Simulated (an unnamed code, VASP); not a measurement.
## Two plane-wave programs on NaCl

The input INCAR:

```
PREC = Accurate
ENCUT = 500
EDIFF = 1E-6
ISMEAR = 0
SIGMA = 0.02
LREAL = F
LASPH = T
NELM = 120
ALGO = Normal
ISIF = 2
LWAVE = F
LCHARG = F
GGA = PS
NBANDS = 14
GGA_COMPAT = F
```

File KPOINTS:

```
Automatic mesh
0
Gamma
  8 8 8
```

POSCAR

```
NaCl
1.0
    0.0000000000      2.7401428875      2.7401428875
    2.7401428875      0.0000000000      2.7401428875
    2.7401428875      2.7401428875      0.0000000000
Na Cl
1 1
Direct
    0.0000000000      0.0000000000      0.0000000000
    0.5000000000      0.5000000000      0.5000000000
```

Input for the unnamed code:

```yaml
crystal:
  lattice:
    - [0.0, 2.7401428875, 2.7401428875]
    - [2.7401428875, 0.0, 2.7401428875]
    - [2.7401428875, 2.7401428875, 0.0]
  atoms:
    - { symbol: Na, position: [0.0, 0.0, 0.0] }
    - { symbol: Cl, position: [0.5, 0.5, 0.5] }
basis:
  ecutwfc: 420
kpoints:
  mp_grid: { grid: [8, 8, 8] }
hamiltonian:
  xc: pbesol
scf:
  occupations: { method: gaussian, width: 0.02 }
output:
  forces: true
  stress: true
  eigenvalues: true
```

Alike in both runs: task single point; functional PBEsol; k mesh 8 × 8 × 8; occupations gaussian, width 0.02 eV; no spin polarisation.

|  | VASP | unnamed code |
| --- | --- | --- |
| version | VASP 6.6.1 | unnamed code |
| potentials or method | VASP PAW PBE potentials, release 64 (Na_pv, Cl) | scalar-relativistic, plane waves, PAW |
| plane-wave cutoff (eV) | 500 | 420 |
| valence electrons in the cell | 14 | 16 |

```csv
,VASP,unnamed code,unnamed code less VASP
gap on the k mesh at the Fermi level (eV),5.27,5.27,+0.005
least direct gap on the mesh (eV),5.27,5.27,+0.005
pressure (GPa),2.0,2.0,-0.02
```

VASP's potentials were made for PBE, not for PBEsol. With one functional, cell and mesh, what is left measures potentials, basis and numerics. VASP's potentials hold 14 valence electrons a cell and the unnamed code's 16, so a difference there can come from the potentials and not from the codes.

Run times:

- unnamed code: 1.6 s of wall time on 1 thread (processor not recorded), started by `dft run input.yaml --threads 1 --pin off --max-ram 1331MiB --backend cpu --events-out ev --progress --plain --runs-dir out`.

Each time is that of a single run on a shared host, so it is rough. A run may also have computed things that aren't shown. The unnamed code was a development build. These times show the scale of the cost.
